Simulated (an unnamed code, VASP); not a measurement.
## TaC: VASP beside the unnamed code

INCAR

```
SYSTEM = TaC
PREC     = Accurate       ! precision mode
ENCUT    = 600            ! plane-wave cutoff, eV
EDIFF    = 1E-6           ! SCF threshold, eV
ISMEAR   = -1             ! smearing method
SIGMA    = 0.05           ! smearing width, eV
LREAL    = .False.        ! projectors in reciprocal space
LASPH    = .True.         ! aspherical terms in the spheres
NELM     = 120            ! most SCF steps
ALGO     = Normal         ! electronic algorithm
ISIF     = 2              ! what is computed and relaxed
LWAVE    = .False.        ! write WAVECAR
LCHARG   = .False.        ! write CHGCAR
NBANDS   = 14             ! bands
GGA_COMPAT= .False.
```

File KPOINTS:

```
Automatic mesh
0
Gamma
  10 10 10
  0 0 0
```

POSCAR

```
TaC
1.0
    0.0000000000      2.2230000000      2.2230000000
    2.2230000000      0.0000000000      2.2230000000
    2.2230000000      2.2230000000      0.0000000000
Ta C
1 1
Direct
    0.0000000000      0.0000000000      0.0000000000
    0.5000000000      0.5000000000      0.5000000000
```

File input.yaml:

```yaml
crystal:
  lattice:
    - [0.0, 2.223, 2.223]
    - [2.223, 0.0, 2.223]
    - [2.223, 2.223, 0.0]
  atoms:
    - { symbol: Ta, position: [0.0, 0.0, 0.0] }
    - { symbol: C, position: [0.5, 0.5, 0.5] }
hamiltonian:
  xc: lda
  pseudopotentials: { kind: paw }
kpoints:
  mp_grid: { grid: [10, 10, 10] }
scf:
  occupations: { method: fermi_dirac, width: 0.05 }
output:
  forces: true
  stress: true
  eigenvalues: true
```

Alike in both runs: task single point; functional LDA; k mesh 10 × 10 × 10; occupations fermi-dirac, width 0.05 eV; no spin polarisation.

|  | VASP | unnamed code |
| --- | --- | --- |
| version | VASP 6.6.1 | unnamed code |
| potentials or method | VASP PAW LDA potentials, release 64 (Ta_pv, C) | unnamed-code PAW |
| plane-wave cutoff (eV) | 600 | 420 |
| valence electrons in the cell | 15 | 17 |

|  | VASP | unnamed code | unnamed code less VASP |
| --- | --- | --- | --- |
| gap on the k mesh at the Fermi level (eV) | none | none | - |
| pressure (GPa) | -6.0 | -7.6 | -1.60 |

LDA's correlation is that of Perdew and Zunger in VASP and of Perdew and Wang (1992) in the unnamed code. A gap of «none» marks a metal or a gap that the smearing closes. VASP's potentials hold 15 valence electrons a cell and the unnamed code's 17, so a difference there can come from the potentials and not from the codes.

Spin-orbit coupling is off throughout.

Run times:

- unnamed code: 0.78 s of wall time on 1 thread of an Intel Xeon at 2.3 GHz, started by `dft run input.yaml --threads 1 --pin off --max-ram 3584MiB --backend cpu --events-out ev --progress --plain --runs-dir out`.

Each run was timed once on a host shared with other jobs, which can slow it. A time includes anything else that the run computed. The unnamed code was a development build. These times show the scale of the cost.
